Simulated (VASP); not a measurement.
Wanted: the native input for a VASP 6.6.1 run.

* Task: single point
* Functional: r2SCAN
* Potentials or basis: VASP PAW PBE potentials, release 64 (Cs_sv, H)
* Cutoff: 550 eV
* k mesh: 5 × 5 × 3
* Occupations: fermi-dirac, width 0.01 eV
* Spin: no spin polarisation
* Dipole correction: no
* Further INCAR settings: ALGO = Normal; EDIFF = 1e-06; NBANDS = 18

The system is CsH.

```
Cs H
1.0
     3.08644    0.00000    0.00000
    -1.54322    2.67293    0.00000
     0.00000    0.00000    6.22936
Cs H
2 2
Direct
  0.00000 0.00000 0.00000
  0.00000 0.00000 0.50000
  0.33333 0.66667 0.25000
  0.66667 0.33333 0.75000
```

One way to write it, as run:

POSCAR

```
CsH
1.0
    3.0864378179      0.0000000000      0.0000000000
   -1.5432189089      2.6729335575      0.0000000000
    0.0000000000      0.0000000000      6.2293576604
Cs H
2 2
Direct
    0.0000000000      0.0000000000      0.0000000000
    0.0000000000      0.0000000000      0.5000000000
    0.3333333333      0.6666666667      0.2500000000
    0.6666666667      0.3333333333      0.7500000000
```

INCAR.step1

```
PREC = Accurate
ENCUT = 550
ISMEAR = -1
SIGMA = 0.01
LREAL = F
LASPH = T
NELM = 120
NBANDS = 18
GGA = PE
ALGO = Normal
EDIFF = 1E-5
LWAVE = T
LCHARG = F
GGA_COMPAT = F
```

INCAR.step2

```
PREC = Accurate
ENCUT = 550
EDIFF = 1E-6
ISMEAR = -1
SIGMA = 0.01
LREAL = F
LASPH = T
NELM = 120
ALGO = Normal
ISIF = 2
LWAVE = F
LCHARG = T
METAGGA = R2SCAN
LMIXTAU = T
LELF = T
LVHAR = T
NBANDS = 18
ISTART = 1
GGA_COMPAT = F
```

KPOINTS

```
Automatic mesh
0
Gamma
  5 5 3
```

Potentials or basis: VASP PAW PBE potentials, release 64 (Cs_sv, H).

Command:

```sh
$ cat potpaw_PBE.64/Cs_sv/POTCAR potpaw_PBE.64/H/POTCAR > POTCAR
$ cp INCAR.step1 INCAR
$ mpirun -np 1 vasp_std > vasp.out
$ cp INCAR.step2 INCAR
$ mpirun -np 1 vasp_std > vasp.out
```

It gave:

| Property | Result |
| --- | --- |
| Pressure | 63.9 GPa |
| Band gap on the k mesh | zero (bands 10 and 11 overlap by 0.92 eV) |

Caveat: the k points lie up to 0.47 Å⁻¹ apart, too coarse for converged energies and pressures of a metal; the PAW data sets were made with another functional, which shifts forces and pressure a little; spin-orbit coupling is left out, which moves the levels of the heavy elements.

Wall time 37 s on 1 thread of Intel(R) Xeon(R) Processor (Emerald Rapids) (shared host), peak memory 0.17 GiB.
